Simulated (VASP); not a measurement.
A run of VASP 6.6.1 is set up as follows.

The input INCAR:

```
SYSTEM = C28N
ALGO = Normal
EDIFF = 1E-6
ENCUT = 520
GGA = PE
ISIF = 2
ISMEAR = 0
LASPH = .TRUE.
LCHARG = .TRUE.
LELF = .TRUE.
LREAL = Auto
LVHAR = .TRUE.
LWAVE = .FALSE.
NBANDS = 78
NELM = 60
PREC = Accurate
SIGMA = 0.1
```

File KPOINTS:

```
k-points
0
G
  4 4 3
  0 0 0
```

The input POSCAR:

```
C28N
1.0
    4.9330655670     -4.2721600996      0.0000000000
   -6.1663319588     -2.1360800497      0.0000000000
    0.0000000000      0.0000000000     -8.4654494173
C N
28 1
Direct
    0.5846954988      0.8664503092      0.7555803224
    0.1560283271      0.7236507859      0.7550756829
    0.7275059402      0.5808771774      0.7554027772
    0.2987918117      0.4378232661      0.7553104017
    0.8703571658      0.2950150880      0.7553662759
    0.4417811587      0.1521984915      0.7550830068
    0.0131096086      0.0093192450      0.7564189075
    0.5447024078      0.8396806605      0.2126786082
    0.1206999142      0.6974891426      0.2027585206
    0.6953534326      0.5584654051      0.2073800118
    0.2673228761      0.4143528588      0.2098350498
    0.8379945145      0.2764682304      0.2105425137
    0.4100032204      0.1302561676      0.2052274976
   -0.0130455941     -0.0158061181      0.2449242678
    0.3465799500      0.6760303606      0.7551067504
    0.9179159040      0.5330929897      0.7551265958
    0.4893949762      0.3903399171      0.7550896219
    0.0607726042      0.2473412479      0.7558400842
    0.6322762279      0.1045441752      0.7552110567
    0.2035216676      0.9617195069      0.7555721716
    0.7751806045      0.8189193806      0.7561227626
    0.5023220356      0.6049608686      0.2098123694
    0.0743302474      0.4609346372      0.2072994490
    0.6489648343      0.3219192693      0.2026862267
    0.2249064452      0.1796373027      0.2129388425
    0.7825650205      0.0352252454      0.2445891409
    0.3596462828      0.8891340477      0.2052284426
    0.9316429927      0.7429552931      0.2108424387
    0.8846285355      1.0101031877      0.3915340860
```

Potentials or basis: VASP PAW PBE potentials, release 64 (C, N).

Run with:

```console
$ cat potpaw_PBE.64/C/POTCAR potpaw_PBE.64/N/POTCAR > POTCAR
$ mpirun -np 1 vasp_std > vasp.out
```

Problem. Estimate the band gap on the k mesh.

Solution. Zero (an odd number of electrons rules out a gap without spin polarisation).

Problem. Estimate the pressure.

Solution. 2.0 GPa.

Stress tensor (GPa, compression positive):
```
 2.54  0.29 -0.02
 0.29  2.89  0.02
-0.02  0.02  0.48
```

Caveat: an odd number of electrons without spin polarisation forces a metal; a magnetic or distorted state may lie lower.

The PBE single point behind this (29 atoms in its input) took 10 min of wall time on one MPI rank of AMD EPYC 9R45 (Zen 5). The host was shared with other jobs.
